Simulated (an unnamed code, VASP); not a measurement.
# GaP: VASP beside the unnamed code

Contents of POSCAR:

```
GaP
1.0
    6.8109520000      0.0000000000      0.0000000000
    5.7023528382      3.7245455099      0.0000000000
    5.7023528382      1.6972872422      3.3153363740
Ga P
2 2
Direct
    0.4353720000      0.4353720000      0.4353720000
    0.5646280000      0.5646280000      0.5646280000
    0.0573890000      0.0573890000      0.0573890000
    0.9426110000      0.9426110000      0.9426110000
```

The input INCAR.step1:

```
PREC = Accurate
ENCUT = 600
ISMEAR = 0
SIGMA = 0.01
LREAL = False
LASPH = True
NELM = 80
GGA = PE
ALGO = Normal
EDIFF = 1E-4
LWAVE = True
LCHARG = False
```

The input INCAR.step2:

```
PREC = Accurate
ENCUT = 600
EDIFF = 1E-6
ISMEAR = 0
SIGMA = 0.01
LREAL = False
LASPH = True
NELM = 80
ALGO = Normal
ISIF = 3
LWAVE = False
LCHARG = False
METAGGA = R2SCAN
LMIXTAU = True
IVDW = 13
VDW_S6 = 1.0
VDW_S8 = 0.6018749
VDW_A1 = 0.51559235
VDW_A2 = 5.77342911
IBRION = 2
NSW = 80
EDIFFG = -0.01
ISTART = 1
```

The input KPOINTS:

```
regular mesh
0
Gamma
  6 6 6
```

Input for the unnamed code:

```yaml
crystal:
  lattice:
    - [6.810952, 0.0, 0.0]
    - [5.70235283818089, 3.724545509883635, 0.0]
    - [5.70235283818089, 1.6972872421692222, 3.3153363739994677]
  atoms:
    - { symbol: Ga, position: [0.43537199999999987, 0.435372, 0.4353719999999999] }
    - { symbol: Ga, position: [0.5646280000000002, 0.5646280000000001, 0.5646280000000001] }
    - { symbol: P, position: [0.057388999999999996, 0.057389, 0.057389] }
    - { symbol: P, position: [0.9426109999999999, 0.942611, 0.942611] }
basis:
  ecutwfc: 544.22772491976
kpoints:
  mp_grid:
    grid: [6, 6, 6]
hamiltonian:
  xc: r2scan
  dispersion: d4
scf:
  occupations:
    method: gaussian
    width: 0.01
relax:
  cell: {}
```

Alike in both runs: task relaxation of cell and atoms; functional r2SCAN; dispersion D4; k mesh 6 × 6 × 6; occupations gaussian, width 0.01 eV; no spin polarisation.

```csv
,VASP,unnamed code
version,VASP 6.6.1,unnamed code
potentials or method,"VASP PAW PBE potentials, release 64 (Ga_d, P), cutoff 600 eV","plane waves, PAW"
valence electrons in the cell,36,36
```

|  | VASP | unnamed code | unnamed code less VASP |
| --- | --- | --- | --- |
| relaxed volume (Å³/atom) | 20.07 | 20.11 | +0.039 |
| relaxed length of the cell vector where the two differ most in proportion (Å) | 6.713 | 6.720 | +0.0071 |

VASP's potentials were made for PBE, not for r2SCAN.
